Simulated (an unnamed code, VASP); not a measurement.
**One calculation of Mn, two programs**

INCAR

```
  PREC = Accurate
  ENCUT = 600
  EDIFF = 1E-6
  ISMEAR = -1
  SIGMA = 0.1
  LREAL = F
  LASPH = T
  NELM = 60
  ALGO = Normal
  ISIF = 3
  LWAVE = F
  LCHARG = F
  GGA = PS
  IBRION = 2
  NSW = 80
  EDIFFG = -0.01
```

KPOINTS

```
regular mesh
0
Gamma
  14 14 4
```

POSCAR

```
Mn
1.0
    2.5517868831      0.0000000000      0.0000000000
   -1.2758934415      2.2099122658      0.0000000000
    0.0000000000      0.0000000000      8.3341359602
Mn
4
Direct
    0.0000000000      0.0000000000      0.0000000000
    0.0000000000      0.0000000000      0.5000000000
    0.3333333333      0.6666666667      0.2500000000
    0.6666666667      0.3333333333      0.7500000000
```

Input for the unnamed code:

```yaml
crystal:
  lattice:
    - [2.5517868831, 0.0, 0.0]
    - [-1.2758934415, 2.2099122658, 0.0]
    - [0.0, 0.0, 8.3341359602]
  atoms:
    - { symbol: Mn, position: [0.0, 0.0, 0.0] }
    - { symbol: Mn, position: [0.0, 0.0, 0.5] }
    - { symbol: Mn, position: [0.3333333333, 0.6666666667, 0.25] }
    - { symbol: Mn, position: [0.6666666667, 0.3333333333, 0.75] }
hamiltonian:
  xc: pbesol
  pseudopotentials:
    kind: paw
    paw:
      Mn: "pseudopotentials/Mn.paw"
basis:
  ecutwfc: 420
  fft_grid_basis: typed
kpoints:
  mp_grid: { grid: [14, 14, 4], shift: [0, 0, 0] }
magnetization:
  spin_polarized: false
scf:
  occupations: { method: fermi_dirac, width: 0.1 }
relax:
  max_steps: 60
  f_tol: 0.01
  cell: {}
output:
  write_density: true
  write_potential: true
  elf: true
  volumetric_format: npy
```

Alike in both runs: task relaxation of cell and atoms; functional PBEsol; k mesh 14 × 14 × 4; occupations fermi-dirac, width 0.1 eV; no spin polarisation.

|  | VASP | unnamed code |
| --- | --- | --- |
| version | VASP 6.6.1 | unnamed code |
| potentials or method | VASP PAW PBE potentials, release 64 (Mn_pv) | plane waves (420 eV) with PAW, scalar-relativistic |
| plane-wave cutoff (eV) | 600 | 420 |
| valence electrons in the cell | 52 | 60 |

```csv
,VASP,unnamed code,unnamed code less VASP
relaxed volume (Å³/atom),10.33,10.33,+0.007
relaxed length of the cell vector where the two differ most in proportion (Å),7.915,7.918,+0.0029
```

VASP's potentials were made for PBE, not for PBEsol, and the unnamed code warns of the same on its side. VASP's potentials hold 52 valence electrons a cell and the unnamed code's 60, so a difference there can come from the potentials and not from the codes.

Cost of the runs:

|  | unnamed code | VASP |
| --- | --- | --- |
| wall time | 25 s | not given |
| run on | 2 threads | 1 core |
| processor | Arm Neoverse V1 | Intel Xeon 8259CL |
| launch command | not recorded | `mpirun -np 1 vasp_std > vasp.out` |

Each time is that of a single run on a shared host, so it is rough. The unnamed code's time covers its whole relaxation, of 6 steps. The unnamed code was a development build.
